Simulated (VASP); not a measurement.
A run of VASP 6.6.1:

File POSCAR:

```
AlGaN2
1.0
    3.2012969537      0.0000000000      0.0000000000
    0.0000000000      3.1456596842      0.0000000000
    0.0000000000      0.0000000000      4.3683202229
Al Ga N
1 1 2
Direct
    0.5000000000      0.5000000000      0.4988884499
    0.0000000000      0.0000000000     -0.0013568447
    0.5000000000      0.0000000000      0.7399991328
    0.0000000000      0.5000000000      0.2624692620
```

Contents of INCAR.step1:

```
SYSTEM = AlGaN2
ALGO     = Normal         ! electronic algorithm
EDIFF    = 1E-4           ! SCF threshold, eV
ENCUT    = 520            ! plane-wave cutoff, eV
GGA      = PE             ! functional
ISMEAR   = 0              ! smearing method
LASPH    = .True.         ! aspherical terms in the spheres
LCHARG   = .False.        ! write CHGCAR
LREAL    = .False.        ! projectors in reciprocal space
LWAVE    = .True.         ! write WAVECAR
NBANDS   = 21             ! bands
NELM     = 80             ! most SCF steps
PREC     = Accurate       ! precision mode
SIGMA    = 0.02           ! smearing width, eV
```

Contents of INCAR.step2:

```
SYSTEM = AlGaN2
ALGO     = Normal         ! electronic algorithm
EDIFF    = 1E-6           ! SCF threshold, eV
ENCUT    = 520            ! plane-wave cutoff, eV
ISIF     = 2              ! what is computed and relaxed
ISMEAR   = 0              ! smearing method
ISTART   = 1            
LASPH    = .True.         ! aspherical terms in the spheres
LCHARG   = .False.        ! write CHGCAR
LMIXTAU  = .True.       
LREAL    = .False.        ! projectors in reciprocal space
LWAVE    = .False.        ! write WAVECAR
METAGGA  = R2SCAN         ! meta-GGA
NBANDS   = 21             ! bands
NELM     = 80             ! most SCF steps
PREC     = Accurate       ! precision mode
SIGMA    = 0.02           ! smearing width, eV
```

Contents of KPOINTS:

```
k-points
0
Gamma
  8 8 6
  0 0 0
```

Potentials or basis: VASP PAW PBE potentials, release 64 (Al, Ga_d, N).

Run with:

```console
$ cat potpaw_PBE.64/Al/POTCAR potpaw_PBE.64/Ga_d/POTCAR potpaw_PBE.64/N/POTCAR > POTCAR
$ cp INCAR.step1 INCAR
$ mpirun -np 1 vasp_std > vasp.out
$ cp INCAR.step2 INCAR
$ mpirun -np 1 vasp_std > vasp.out
```

Hardware: 1 thread of Intel(R) Xeon(R) Platinum 8375C CPU @ 2.90GHz (Ice Lake), on a shared host.

Problem. How long does it take, and how much memory?

Solution. Wall time 2.6 min on 1 thread of Intel(R) Xeon(R) Platinum 8375C CPU @ 2.90GHz (Ice Lake), on a shared host, peak memory 0.22 GiB. Counts: k points 100.
